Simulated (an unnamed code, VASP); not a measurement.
InP3 in VASP and in the unnamed code

```xyz
8
Lattice="3.7415 2.1602 3.5714 -3.7415 2.1602 3.5714 0.0000 -4.3203 3.5714" Properties=species:S:1:pos:R:3 pbc="T T T"
In    0.0000    0.0000    2.8955
In    0.0000    0.0000    7.8187
P     2.0713   -1.1958    6.5759
P     0.0000    2.3917    6.5759
P    -2.0713   -1.1958    6.5759
P    -2.0713    1.1958    4.1383
P     2.0713    1.1958    4.1383
P     0.0000   -2.3917    4.1383
```

Change from the starting cell: strain +0.0600 x Voigt [0, 0, 1, 0, 0, 0], atoms carried along.

Alike in both runs: task single point; functional r2SCAN; k mesh 6 × 6 × 6; occupations gaussian, width 0.15 eV; no spin polarisation.

|  | VASP | unnamed code |
| --- | --- | --- |
| version | VASP 6.6.1 | unnamed code |
| potentials or method | VASP PAW PBE potentials, release 64 (In_d, P) | scalar-relativistic, plane waves, PAW |
| plane-wave cutoff (eV) | 520 | 500 |
| valence electrons in the cell | 56 | 56 |

|  | VASP | unnamed code | unnamed code less VASP |
| --- | --- | --- | --- |
| gap on the k mesh at the Fermi level (eV) | none | none | - |
| pressure (GPa) | -3.6 | -3.3 | +0.31 |
| traceless stress, the component that is largest in VASP (GPa) | -2.33 | -2.35 | -0.019 |
| rms of the force components (eV/Å) | 0.340 | 0.296 | -0.0442 |

VASP's potentials were made for PBE, not for r2SCAN. Atom by atom the forces differ by 0.047 eV/Å (rms over components). A gap of «none» marks a metal or a gap that the smearing closes.

Cost of the runs:

- unnamed code: 11 s of wall time on 2 threads of a virtual AMD Turin (Zen 5), started by `dft run input.yaml --threads 2 --pin off --max-ram 5120MiB --backend cpu --events-out ev --progress --plain --runs-dir out`.

Each time is that of a single run on a shared host, so it is rough. A run may also have computed things that aren't shown. The unnamed code was a development build.
